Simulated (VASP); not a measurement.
Write the native input for VASP 6.6.1 that does the following.

```
Task                   : relaxation of cell and atoms
Functional             : PBE
Potentials or basis    : VASP PAW PBE potentials, release 64 (Hf_pv, N)
Cutoff                 : 600 eV
k mesh                 : 13 × 13 × 13
Occupations            : fermi-dirac, width 0.05 eV
Spin                   : no spin polarisation
Target pressure        : 0.0059 GPa
Dipole correction      : no
Further INCAR settings : ALGO = Normal; EDIFF = 1e-07; IBRION = 2; EDIFFG = -0.005; NSW = 32; ISIF = 3
```

The structure of HfN (CsCl type) lies in POSCAR:

```
HfN
1.0
    2.8252446148      0.0000000000      0.0000000000
    0.0000000000      2.8252446148      0.0000000000
    0.0000000000      0.0000000000      2.8252446148
Hf N
1 1
Direct
    0.0000000000      0.0000000000      0.0000000000
    0.5000000000      0.5000000000      0.5000000000
```

One way to write it, as run:

INCAR

```
SYSTEM = HfN
ALGO = Normal
EDIFF = 1E-7
EDIFFG = -0.005
ENCUT = 600
GGA = PE
IBRION = 2
ISIF = 3
ISMEAR = -1
LASPH = .True.
LCHARG = .False.
LREAL = .False.
LWAVE = .False.
NELM = 100
NSW = 32
PREC = Accurate
PSTRESS = 0.059
SIGMA = 0.05
```

KPOINTS

```
k-points
0
Gamma
  13 13 13
  0 0 0
```

Potentials or basis: VASP PAW PBE potentials, release 64 (Hf_pv, N).

Command:

```sh
$ cat potpaw_PBE.64/Hf_pv/POTCAR potpaw_PBE.64/N/POTCAR > POTCAR
$ mpirun -np 1 vasp_std > vasp.out
```

It gave:

| Quantity | Value |
| --- | --- |
| Relaxed volume | 11.14 Å³/atom |
| Relaxed cell | a = 2.814 Å, b = 2.814 Å, c = 2.814 Å, α = 90.00°, β = 90.00°, γ = 90.00° |
| Space group after relaxing (to 0.1 Å) | Pm-3m (No. 221) |
| Energy change on relaxing (the run minimises the enthalpy) | -1.1 meV/atom |
| Ionic steps | 3 |
| Pressure after relaxing | 0.0 GPa |
| Band gap on the k mesh | zero (an odd number of electrons rules out a gap without spin polarisation) |

Caveat: the cell is relaxed towards a set pressure, so the run minimises the enthalpy, not the energy; spin-orbit coupling is left out, which moves the levels of the heavy elements; an odd number of electrons without spin polarisation forces a metal; a magnetic or distorted state may lie lower.

Run time: 19 s on 1 thread of Intel(R) Xeon(R) 6975P-C (Granite Rapids) (shared host), peak memory 0.16 GiB.
